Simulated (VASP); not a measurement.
# HfC (P-6m2) in VASP: notebook, part 2 of 2

VASP 6.6.1. The steps go on from the part before.

## (3) Single point, PBEsol (12.57 Å³/atom)

This run uses another cell than the first one, of 12.57 Å³/atom.

The input, INCAR:

```
  PREC = Accurate
  ENCUT = 520
  EDIFF = 1E-6
  ISMEAR = 0
  SIGMA = 0.05
  LREAL = False
  LASPH = True
  NELM = 80
  ALGO = Normal
  ISIF = 2
  LWAVE = False
  LCHARG = False
  GGA = PS
  NBANDS = 14
```

The input, KPOINTS:

```
Automatic mesh
0
Gamma
  12 12 10
```

The input, POSCAR:

```
HfC
1.0
    3.1802384026      0.0000000000      0.0000000000
   -1.5901192013      2.7541672468      0.0000000000
    0.0000000000      0.0000000000      2.8691803478
Hf C
1 1
Direct
    0.0000000000      0.0000000000      0.0000000000
    0.6666666667      0.3333333333      0.5000000000
```

Potentials or basis: VASP PAW PBE potentials, release 64 (Hf_pv, C).

Run with:

```sh
$ cat potpaw_PBE.64/Hf_pv/POTCAR potpaw_PBE.64/C/POTCAR > POTCAR
$ mpirun -np 1 vasp_std > vasp.out
```

OUTCAR:

```text
PREC = Accurate
   ENCUT = 520
   EDIFF = 1E-6
   ISMEAR = 0
   LREAL = False
   LASPH = True
   NELM = 80
   ISIF = 2
   GGA = PS

 ion  position               nearest neighbor table
   1  0.000  0.000  0.000-   2 2.33   2 2.33   2 2.33   2 2.33   2 2.33   2 2.33
   2  0.667  0.333  0.500-   1 2.33   1 2.33   1 2.33   1 2.33   1 2.33   1 2.33

  LATTYP: Found a hexagonal cell.
 ALAT       =     3.1802384026
 C/A-ratio  =     0.9021903344

  Lattice vectors:

 A1 = (   3.1802384026,   0.0000000000,   0.0000000000)
 A2 = (  -1.5901192013,   2.7541672468,   0.0000000000)
 A3 = (   0.0000000000,   0.0000000000,   2.8691803478)

Analysis of symmetry for initial positions (statically):
=====================================================================
 Subroutine PRICEL returns:
 Original cell was already a primitive cell.

 Routine SETGRP: Setting up the symmetry group for a
 hexagonal supercell.

 Subroutine GETGRP returns: Found 12 space group operations
 (whereof 12 operations were pure point group operations)
 out of a pool of 24 trial point group operations.

The static configuration has the point symmetry D_3h.

Analysis of symmetry for dynamics (positions and initial velocities):
=====================================================================
 Subroutine PRICEL returns:
 Original cell was already a primitive cell.

 Routine SETGRP: Setting up the symmetry group for a
 hexagonal supercell.

 Subroutine GETGRP returns: Found 12 space group operations
 (whereof 12 operations were pure point group operations)
 out of a pool of 24 trial point group operations.

The dynamic configuration has the point symmetry D_3h.

 Subroutine INISYM returns: Found 12 space group operations
 (whereof 12 operations are pure point group operations),
 and found     1 'primitive' translations

----------------------------------------------------------------------------------------

                                     Primitive cell

  volume of cell :      25.1309

  direct lattice vectors                    reciprocal lattice vectors
     3.180238403  0.000000000  0.000000000     0.314441835  0.181543078  0.000000000
    -1.590119201  2.754167247  0.000000000     0.000000000  0.363086157  0.000000000
     0.000000000  0.000000000  2.869180348     0.000000000  0.000000000  0.348531594

  length of vectors
     3.180238403  3.180238403  2.869180348     0.363086157  0.363086157  0.348531594

  position of ions in fractional coordinates (direct lattice)
     0.000000000  0.000000000  0.000000000
     0.666666667  0.333333333  0.500000000

  ion indices of the primitive-cell ions
   primitive index   ion index
                 1           1
                 2           2

----------------------------------------------------------------------------------------

 KPOINTS: Automatic mesh

Automatic generation of k-mesh.
 Grid dimensions read from file:
 generate k-points for:   12   12   10

 Generating k-lattice:

[... 23 lines left out ...]
  0.416667  0.000000  0.000000      6.000000
[... 16 lines left out ...]
  0.250000  0.000000  0.100000     12.000000
  0.333333 -0.000000  0.100000     12.000000
 [... further k-points ...]
   k-points           NKPTS =    114   k-points in BZ     NKDIM =    114   number of bands    NBANDS=     14
   number of dos      NEDOS =    301   number of ions     NIONS =      2
   total plane-waves  NPLWV =  13824
   dimension x,y,z NGX =    24 NGY =   24 NGZ =   24
   dimension x,y,z NGXF=    48 NGYF=   48 NGZF=   48
   ions per type =               1   1
   NGX,Y,Z   is equivalent  to a cutoff of  12.55, 12.55, 13.91 a.u.
   NGXF,Y,Z  is equivalent  to a cutoff of  25.09, 25.09, 27.81 a.u.
 SYSTEM =  unknown system
   PREC   = accura    normal or accurate (medium, high low for compatibility)
   ISTART =      0    job   : 0-new  1-cont  2-samecut
   ICHARG =      2    charge: 1-file 2-atom 10-const
   ISPIN  =      1    spin polarized calculation?
   LNONCOLLINEAR =      F non collinear calculations
   LSORBIT =      F    spin-orbit coupling
   LASPH  =      T    aspherical Exc in radial PAW
   ENCUT  =  520.0 eV  38.22 Ry    6.18 a.u.   5.91  5.91  5.33*2*pi/ulx,y,z
   NELM   =     80;   NELMIN=  2; NELMDL= -5     # of ELM steps
   EDIFF  = 0.1E-05   stopping-criterion for ELM
   LREAL  =      F    real-space projection
   EDIFFG = 0.1E-04   stopping-criterion for IOM
   NSW    =      0    number of steps for IOM
   IBRION =     -1    ionic relax: 0-MD 1-quasi-New 2-CG
   NFREE  =      0    steps in history (QN), initial steepest desc. (CG)
   ISIF   =      2    stress and relaxation
   ISYM   =      2    0-nonsym 1-usesym 2-fastsym
   POTIM  = 0.5000    time-step for ionic-motion
   TEBEG  =    0.0;   TEEND  =   0.0 temperature during run
   PSTRESS=    0.0 pullay stress
   NELECT =      14.0000    total number of electrons
   NUPDOWN=      -1.0000    fix difference up-down
   EMIN   =  10.00;   EMAX   =-10.00  energy-range for DOS
   EFERMI =   0.00;   METHOD = LEGACY
   ISMEAR =     0;   SIGMA  =   0.05  broadening in eV -4-tet -1-fermi 0-gaus
   EFERMI_NEDOS =   21; number of points for ismear=-14 and -15
   IALGO  =     38    algorithm
   IMIX   =      4    mixing-type and parameters
     AMIX     =   0.40;   BMIX     =  1.00
     AMIX_MAG =   1.60;   BMIX_MAG =  1.00
  volume/ion in A,a.u.               =      12.57        84.80
  Fermi-wavevector in a.u.,A,eV,Ry     =   1.347043  2.545543 24.688121  1.814526
  Thomas-Fermi vector in A             =   2.474826
   LORBIT       =      0    0 simple, 1 ext, 2 COOP (PROOUT), +10 PAW based schemes
   GGA     = PS    functional components
   LHFCALC =     F    Hartree Fock is set to
   AEXX    =    0.0000 exact exchange contribution
   IVDW    =     0    specifies the selected vdW correction
   LEPSILON=     F    determine dielectric tensor
   LRPA    =     F    only Hartree local field effects (RPA)
 non-spin polarized calculation
 Gauss-broadening in eV      SIGMA  =   0.05
  energy-cutoff  :      520.00
  volume of cell :       25.13
 maximum number of plane-waves:       696
 NGX is ok and might be reduce to    24

 number of electron      14.0000002 magnetization

 Free energy of the ion-electron system (eV)
  ---------------------------------------------------
  ext. energy  EPLUGINS =         0.00000000
  ---------------------------------------------------
  free energy    TOTEN  =       -20.62606889 eV

  energy without entropy =      -20.62577632  energy(sigma->0) =      -20.62592261

 E-fermi :   5.6845     XC(G=0): -12.3648

 val. band max:        5.6264542129   @ k =   0.4167   0.0000   0.1000
 cond. band min:       5.7083701473   @ k =   0.5000   0.0000   0.1000
 fundamental gap:      0.0819159344
 Fermi energy:         5.6844676887

 k-point     1 :       0.0000    0.0000    0.0000
  band No.  band energies     occupation
      1     -23.7956      2.00000
      2     -23.7956      2.00000
      3     -23.3718      2.00000
      4      -6.4024      2.00000
      5       4.0539      2.00000
      6       4.0539      2.00000
      7       4.4117      2.00000
      8       7.4662      0.00000
      9      10.9320      0.00000
     10      12.2800      0.00000
     11      12.2800      0.00000
     12      12.7903      0.00000
     13      12.7903      0.00000
     14      19.5703      0.00000
[... 377 lines left out ...]
      1     -24.3284      2.00000
      2     -23.9074      2.00000
      3     -23.4192      2.00000
      4      -4.3650      2.00000
      5       1.4595      2.00000
      6       4.7500      2.00000
      7       5.3787      2.00000
      8       5.7745      0.01090
      9      10.8913      0.00000
     10      11.2410      0.00000
     11      13.2926      0.00000
     12      13.4569      0.00000
     13      15.9566      0.00000
     14      19.4652      0.00000

 [... further k-points ...]

------------------------ aborting loop because EDIFF is reached ----------------------------------------

  FORCE on cell =-STRESS in cart. coord.  units (eV):
  Direction    XX          YY          ZZ          XY          YZ          ZX
  --------------------------------------------------------------------------------------
  -------------------------------------------------------------------------------------
  Total        0.6379489      0.6379489      0.5344843     -0.0000000      0.0000000     -0.0000000
  in kB       40.6713530     40.6713530     34.0751436     -0.0000000      0.0000000     -0.0000000
  external PRESSURE =      38.4726166 kB  Pullay stress =       0.0000000 kB

 VOLUME and BASIS-vectors are now :
 -----------------------------------------------------------------------------
  energy-cutoff  :      520.00
  volume of cell :       25.13
      direct lattice vectors                 reciprocal lattice vectors
     3.180238403  0.000000000  0.000000000     0.314441835  0.181543078  0.000000000
    -1.590119201  2.754167247  0.000000000     0.000000000  0.363086157  0.000000000
     0.000000000  0.000000000  2.869180348     0.000000000  0.000000000  0.348531594

 POSITION                                       TOTAL-FORCE (eV/Angst)
 -----------------------------------------------------------------------------------
      0.00000      0.00000      0.00000         0.000000      0.000000      0.000000
      1.59012      0.91806      1.43459        -0.000000      0.000000      0.000000
 -----------------------------------------------------------------------------------
    total drift:                               -0.000000      0.000000      0.000000

  FREE ENERGIE OF THE ION-ELECTRON SYSTEM (eV)
  ---------------------------------------------------
  free  energy   TOTEN  =       -20.6260688944 eV

  energy  without entropy=      -20.6257763240  energy(sigma->0) =      -20.62592261
```

OSZICAR:

```text
N       E                     dE             d eps       ncg     rms          rms(c)
DAV:   1     0.264817860128E+02    0.26482E+02   -0.74034E+03  3200   0.957E+02
DAV:   2    -0.223304265479E+02   -0.48812E+02   -0.46011E+02  4130   0.206E+02
DAV:   3    -0.239707156618E+02   -0.16403E+01   -0.16349E+01  3864   0.279E+01
DAV:   4    -0.239786041328E+02   -0.78885E-02   -0.78878E-02  3786   0.237E+00
DAV:   5    -0.239786599491E+02   -0.55816E-04   -0.55816E-04  3888   0.174E-01    0.548E+01
DAV:   6    -0.207709641783E+02    0.32077E+01   -0.12325E+01  3534   0.185E+01    0.414E+01
DAV:   7    -0.206595025611E+02    0.11146E+00   -0.74842E-01  4188   0.549E+00    0.254E+01
DAV:   8    -0.206337845194E+02    0.25718E-01   -0.12441E-01  4440   0.239E+00    0.676E+00
DAV:   9    -0.206262619186E+02    0.75226E-02   -0.23171E-02  3666   0.857E-01    0.162E+00
DAV:  10    -0.206260739312E+02    0.18799E-03   -0.97222E-04  4116   0.221E-01    0.118E-01
DAV:  11    -0.206260692293E+02    0.47018E-05   -0.55976E-05  3762   0.574E-02    0.106E-01
DAV:  12    -0.206260688944E+02    0.33493E-06   -0.33574E-06  4116   0.122E-02
   1 F= -.20626069E+02 E0= -.20625923E+02  d E =-.292570E-03
```

stdout:

```text
POSCAR found type information on POSCAR HfC
 POSCAR found :  2 types and       2 ions
 scaLAPACK will be used
 -----------------------------------------------------------------------------
|                                                                             |
|                                                                             |
|     You enforced a specific xc type in the INCAR file but a different       |
|     I HOPE YOU KNOW WHAT YOU ARE DOING!                                     |
|                                                                             |
 -----------------------------------------------------------------------------

 LDA part: xc-table for (Slater+PW92), standard interpolation
 POSCAR, INCAR and KPOINTS ok, starting setup
 FFT: planning ... GRIDC
 FFT: planning ... GRID_SOFT
 FFT: planning ... GRID
 WAVECAR not read
 entering main loop
```

Run time: 20 s. Hardware: 1 thread of Intel Xeon Platinum 8259CL at 2.50GHz (Skylake/Cascade Lake), shared host; peak memory 0.17 GiB.

What came out:

- Free energy: -20.6261 eV
- Pressure: 3.8 GPa
- Band gap on the k mesh: zero (bands 7 and 8 overlap by 0.19 eV)

Caveat: the cell stands under pressure; the PAW data sets were made with another functional, which shifts forces and pressure a little; spin-orbit coupling is left out, which moves the levels of the heavy elements.

## (4) Single point, PBEsol

This run uses another cell than the first one, of 12.82 Å³/atom.

The input, INCAR:

```
PREC = Accurate
ENCUT = 520
EDIFF = 1E-6
ISMEAR = 0
SIGMA = 0.05
LREAL = False
LASPH = True
NELM = 80
ALGO = Normal
ISIF = 2
LWAVE = False
LCHARG = False
GGA = PS
NBANDS = 14
```

The input, KPOINTS:

```
regular mesh
0
Gamma
  12 12 10
```

The input, POSCAR:

```
HfC
1.0
    3.2042974695      0.0000000000      0.0000000000
   -1.6021487348      2.7750030099      0.0000000000
    0.0000000000      0.0000000000      2.8839350368
Hf C
1 1
Direct
    0.0000000000      0.0000000000      0.0000000000
    0.6666666667      0.3333333333      0.5000000000
```

Run with:

```sh
$ cat potpaw_PBE.64/Hf_pv/POTCAR potpaw_PBE.64/C/POTCAR > POTCAR
$ mpirun -np 1 vasp_std > vasp.out
```

Run time: 20 s. Hardware: 1 thread of Intel Xeon Platinum 8259CL at 2.50GHz (Skylake/Cascade Lake), shared host; peak memory 0.17 GiB.

It converged, with:

- Free energy: -20.6314 eV
- Pressure: -0.6 GPa
- Band gap on the k mesh: zero (bands 7 and 8 overlap by 0.10 eV)

Stress tensor (GPa, compression positive):
```
-0.45  0.00  0.00
 0.00 -0.45  0.00
 0.00  0.00 -0.98
```

Levels at points of the mesh, in eV from the Fermi level:
| k point | band 5 | band 6 | band 7 | band 8 | band 9 | band 10 |
| --- | --- | --- | --- | --- | --- | --- |
| (0.00, 0.00, 0.00) | -1.59 | -1.59 | -1.21 | 1.77 | 5.09 | 6.47 |
| (0.50, 0.00, 0.00) | -4.90 | -0.89 | -0.47 | 0.36 | 5.70 | 6.00 |
| (0.00, 0.00, 0.50) | -6.14 | -0.42 | -0.42 | 2.18 | 2.18 | 5.45 |
| (0.50, 0.00, 0.50) | -3.99 | -2.33 | -2.28 | 1.80 | 6.72 | 7.34 |

Caveat: the PAW data sets were made with another functional, which shifts forces and pressure a little; spin-orbit coupling is left out, which moves the levels of the heavy elements.

## (5) Summary

```tsv
cell	gap on the mesh (eV)	pressure (GPa)
a = 3.155, b = 3.155, c = 2.855 Å, angles 90.0, 90.0, 120.0°, 2 atoms	none	8.8
a = 3.180, b = 3.180, c = 2.869 Å, angles 90.0, 90.0, 120.0°, 2 atoms	none	3.8
a = 3.204, b = 3.204, c = 2.884 Å, angles 90.0, 90.0, 120.0°, 2 atoms	none	-0.6
```

Alike in all rows: task single point; level PBEsol; potentials or basis VASP PAW PBE potentials, release 64 (Hf_pv, C); no spin polarisation; k mesh 12 × 12 × 10; cutoff (eV) 520; smearing gaussian 0.05 eV.

Caveats: the PAW data sets were made with another functional, which shifts forces and pressure a little; spin-orbit coupling is left out, which moves the levels of the heavy elements; the cell stands under pressure (at least some runs).

Absolute energies hang on the potentials; compare differences alone.

The gap in the log of VASP goes by the Fermi energy; the results here count the filled bands.